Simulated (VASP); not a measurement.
Crystal: SbP5.

```
Sb P
1.0
     4.87333    0.00000    0.00000
    -2.43666    4.22042    0.00000
     0.00000    0.00000    5.15132
Sb P
1 5
Direct
  0.00000 0.00000 0.00000
  0.50000 0.00000 0.50000
  0.50000 0.50000 0.50000
  0.00000 0.50000 0.50000
  0.33333 0.66667 0.00000
  0.66667 0.33333 0.00000
```

The cell was generated, and may not be a known phase.

| Item | Value |
| --- | --- |
| Program | VASP 6.6.1 |
| Task | relaxation of cell and atoms |
| Functional | PBE |
| Potentials or basis | VASP PAW PBE potentials, release 64 (Sb, P) |
| Cutoff | 600 eV |
| k mesh | 6 × 6 × 4 |
| Occupations | gaussian, width 0.1 eV |
| Spin | no spin polarisation |

At the start: pressure 0.4 GPa; volume 17.66 Å³/atom.

Problem. Where does the relaxation end?

Solution. Over 5 steps the energy falls by 26.1 meV/atom and the volume is 17.31 Å³/atom (-2.0 %); space group P6/mmm (No. 191, to 0.1 Å) before and after.

The path:
```csv
step,energy change (eV),largest force (eV/Å),pressure (GPa),volume (Å³)
1,0.0000,0.0000,0.38,105.95
2,-0.1327,0.0000,-1.41,106.50
3,-0.1398,0.0000,-1.87,106.61
4,-0.1560,0.0000,0.26,103.39
5,-0.1566,0.0000,-0.08,103.88
```

Final structure:
```
CELL_PARAMETERS angstrom
4.96363 0.00000 0.00000
-2.48182 4.29863 0.00000
0.00000 0.00000 4.86852
ATOMIC_POSITIONS crystal
Sb 0.00000 0.00000 0.00000
P 0.50000 0.00000 0.50000
P 0.50000 0.50000 0.50000
P 0.00000 0.50000 0.50000
P 0.33333 0.66667 0.00000
P 0.66667 0.33333 0.00000
```

Cost: the PBE cell relaxation behind this (6 atoms in its input) needed 82 s (wall time) on one MPI rank of Intel Xeon 6975P-C (Granite Rapids). Command: `mpirun -np 1 vasp_std > vasp.out`. The host was shared with other jobs, which can slow a run.
